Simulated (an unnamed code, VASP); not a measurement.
# One calculation of TaN, two programs

```xyz
6
Lattice="5.1536 0.0000 0.0000 -2.5768 4.4631 0.0000 0.0000 0.0000 2.8712" Properties=species:S:1:pos:R:3 pbc="T T T"
Ta    0.0000    0.0000    0.0000
Ta    0.0000    2.9754    1.4356
Ta    2.5768    1.4877    1.4356
N     2.0278    0.0000    0.0000
N     1.5629    2.7070    0.0000
N    -1.0139    1.7561    0.0000
```

Alike in both runs: functional LDA; k mesh 6 × 6 × 6; occupations gaussian, width 0.1 eV; no spin polarisation.

The unnamed code relaxed the structure, and its values are those at the end. VASP's run is a single point on that final structure, the one shown.

|  | VASP | unnamed code |
| --- | --- | --- |
| version | VASP 6.6.1 | unnamed code |
| potentials or method | VASP PAW LDA potentials, release 64 (Ta_sv_GW, N), cutoff 600 eV | scalar-relativistic, plane waves, PAW |
| valence electrons in the cell | 54 | 54 |

|  | VASP | unnamed code | unnamed code less VASP |
| --- | --- | --- | --- |
| gap on the k mesh at the Fermi level (eV) | none | none | - |
| pressure (GPa) | 1.1 | -0.2 | -1.21 |
| rms of the force components (eV/Å) | 0.001 | 0.003 | +0.0025 |

LDA's correlation is that of Perdew and Zunger in VASP and of Perdew and Wang (1992) in the unnamed code. A gap of «none» marks a metal or a gap that the smearing closes.

The k mesh is coarse, so the values compare programs but aren't converged. Neither program's run includes spin-orbit coupling.

Time and hardware:

- unnamed code: 9.1 s of wall time on 4 threads of an Arm Neoverse V1, started by `dft run input.yaml --threads 4 --pin off --max-ram 10240MiB --backend cpu --events-out ev --progress --plain --runs-dir out`.

Each run was timed once on a host shared with other jobs, which can slow it. The unnamed code's time covers its whole relaxation, of 5 steps. The unnamed code was a development build.
